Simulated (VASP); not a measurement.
Set up this calculation in VASP 6.6.1, as the native input.

```yaml
Task: relaxation of shape and atoms at fixed volume
Functional: PBE
Potentials_or_basis: VASP PAW PBE potentials, release 64 (Ra_sv, Pt, Sb)
Cutoff: 500 eV
k_mesh: 4 × 4 × 4
Occupations: gaussian, width 0.05 eV
Spin: no spin polarisation
Dipole_correction: no
Further_INCAR_settings: ALGO = Normal; EDIFF = 1e-07; IBRION = 2; EDIFFG = -0.04; NSW = 60; ISIF = 4
```

The structure of RaSbPt lies in POSCAR:

```
RaSbPt
1.0
    4.5890262446      0.0000000000      0.0000000000
   -2.2945131223      3.9742133065      0.0000000000
    0.0000000000      0.0000000000      5.2529553606
Ra Pt Sb
1 1 1
Direct
    0.0000000000      0.0000000000      0.0000000000
    0.3333333333      0.6666666667      0.5000000000
    0.6666666667      0.3333333333      0.5000000000
```

One way to write it, as run:

INCAR

```
SYSTEM = RaSbPt
PREC = Accurate
ENCUT = 500
EDIFF = 1E-7
ISMEAR = 0
SIGMA = 0.05
LREAL = .False.
LASPH = .True.
NELM = 120
ALGO = Normal
ISIF = 4
LWAVE = .False.
LCHARG = .False.
GGA = PE
IBRION = 2
NSW = 60
EDIFFG = -0.04
GGA_COMPAT = .False.
NELMIN = 4
```

KPOINTS

```
regular mesh
0
Gamma
  4 4 4
  0 0 0
```

Potentials or basis: VASP PAW PBE potentials, release 64 (Ra_sv, Pt, Sb).

Run with:

```console
$ cat potpaw_PBE.64/Ra_sv/POTCAR potpaw_PBE.64/Pt/POTCAR potpaw_PBE.64/Sb/POTCAR > POTCAR
$ mpirun -np 1 vasp_std > vasp.out
```

It gave:

```json
{
  "Energy gained by relaxing": "0.4 meV/atom",
  "Ionic steps": "2",
  "Pressure after relaxing": "0.2 GPa",
  "Band gap on the k mesh": "zero (an odd number of electrons rules out a gap without spin polarisation)"
}
```

Caveat: the k points lie up to 0.39 Å⁻¹ apart in the final cell, too coarse for converged energies and pressures of a metal; spin-orbit coupling is left out, which moves the levels of the heavy elements.

Run time: 79 s on 1 thread of Intel Xeon 8259CL, with other jobs on the host, peak memory 0.24 GiB.
